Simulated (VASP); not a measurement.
A run of VASP 6.6.1 is set up as follows.

File INCAR:

```
SYSTEM = InSi63H
PREC = Accurate
ENCUT = 400
EDIFF = 1E-6
ISMEAR = -1
SIGMA = 0.05
LREAL = Auto
LASPH = .True.
NELM = 120
ALGO = Normal
ISIF = 2
LWAVE = .False.
LCHARG = .False.
NBANDS = 171
ISYM = 0
GGA_COMPAT = .False.
```

KPOINTS

```
Automatic mesh
0
Gamma
  1 1 1
  0.25 0.25 0.25
```

File POSCAR:

```
InSi63H
1.0
   10.8655790000      0.0000000000      0.0000000000
    0.0000000000     10.8655790000      0.0000000000
    0.0000000000      0.0000000000     10.8655790000
Si In H
63 1 1
Direct
    0.0005450000      0.9992040000      0.9998580000
    0.9998320000      0.9956040000      0.5000020000
    0.9989880000      0.4996050000      0.9955410000
    0.0007630000      0.4990680000      0.4996000000
    0.4994740000      0.0012540000      0.0023180000
    0.5000000000      0.9994460000      0.4999760000
    0.4999100000      0.4993210000      0.0002130000
    0.1260310000      0.1244080000      0.1250490000
    0.1215770000      0.1209540000      0.6248000000
    0.1211270000      0.6243170000      0.1208280000
    0.1264420000      0.6237610000      0.6243220000
    0.6244620000      0.1245580000      0.1251150000
    0.6254290000      0.1241170000      0.6247730000
    0.6254090000      0.6241670000      0.1247820000
    0.6396400000      0.6427480000      0.6423860000
    0.2509060000      0.2495430000      0.0004250000
    0.2451860000      0.2447670000      0.5006380000
    0.2494190000      0.7491270000      0.9991760000
    0.2501100000      0.7503580000      0.4996370000
    0.7496330000      0.2488830000      0.9996280000
    0.7565800000      0.2430790000      0.4998450000
    0.7509980000      0.7489350000      0.0004770000
    0.7510910000      0.7515130000      0.4961030000
    0.3754700000      0.3751280000      0.1259320000
    0.3646430000      0.3619140000      0.6343870000
    0.3746830000      0.8757830000      0.1232800000
    0.3764560000      0.8743930000      0.6257840000
    0.8787290000      0.3739980000      0.1208760000
    0.8763470000      0.3734790000      0.6241740000
    0.8759050000      0.8743680000      0.1254970000
    0.8747330000      0.8733590000      0.6244490000
    0.2511130000      0.9999490000      0.2502510000
    0.2491940000      0.9984470000      0.7495290000
    0.2444830000      0.4998230000      0.2447000000
    0.2498500000      0.4993300000      0.7514480000
    0.7494940000      0.9988510000      0.2493210000
    0.7512070000      0.0001380000      0.7496490000
    0.7567820000      0.4996910000      0.2438320000
    0.7494060000      0.4947930000      0.7508040000
    0.3757050000      0.1254440000      0.3758850000
    0.3743950000      0.1218940000      0.8768530000
    0.3644580000      0.6320810000      0.3626150000
    0.3765460000      0.6252440000      0.8751420000
    0.8787010000      0.1201030000      0.3743620000
    0.8760480000      0.1250970000      0.8751180000
    0.8766640000      0.6240680000      0.3741690000
    0.8734680000      0.6235970000      0.8727560000
    0.0003860000      0.2486970000      0.2493070000
    0.0012610000      0.2498270000      0.7504810000
    0.0014680000      0.7500510000      0.2501790000
    0.9995950000      0.7478230000      0.7484700000
    0.5014600000      0.2489540000      0.2494800000
    0.4982800000      0.2444460000      0.7523470000
    0.4983610000      0.7509680000      0.2459630000
    0.5027020000      0.7597440000      0.7603550000
    0.1251190000      0.3739700000      0.3746080000
    0.1263270000      0.3754190000      0.8757680000
    0.1266680000      0.8750930000      0.3759430000
    0.1242780000      0.8734620000      0.8741430000
    0.6456910000      0.3626090000      0.3629210000
    0.6224240000      0.3723160000      0.8754150000
    0.6227910000      0.8745720000      0.3732600000
    0.6284210000      0.8812270000      0.8817470000
    0.4871770000      0.4754110000      0.4776690000
    0.5126490000      0.6043810000      0.5903160000
```

Potentials or basis: VASP PAW LDA potentials, release 64 (Si, In_d, H).

Command:

```bash
$ cat potpaw_LDA.64/Si/POTCAR potpaw_LDA.64/In_d/POTCAR potpaw_LDA.64/H/POTCAR > POTCAR
$ mpirun -np 1 vasp_std > vasp.out
```

(1) Estimate the pressure.

(2) Estimate the band gap on the k mesh.

(3) Estimate the largest force.

Results:

(1) -0.4 GPa.

(2) 0.87 eV.

(3) 0.228 eV/Å.

Caveat: spin-orbit coupling is left out, which moves the levels of the heavy elements.

Timing: the LDA single point behind this (65 atoms in its input) took 21 min (wall time) on one MPI rank of Intel Xeon 8259CL. The host was shared, so the time is rough.
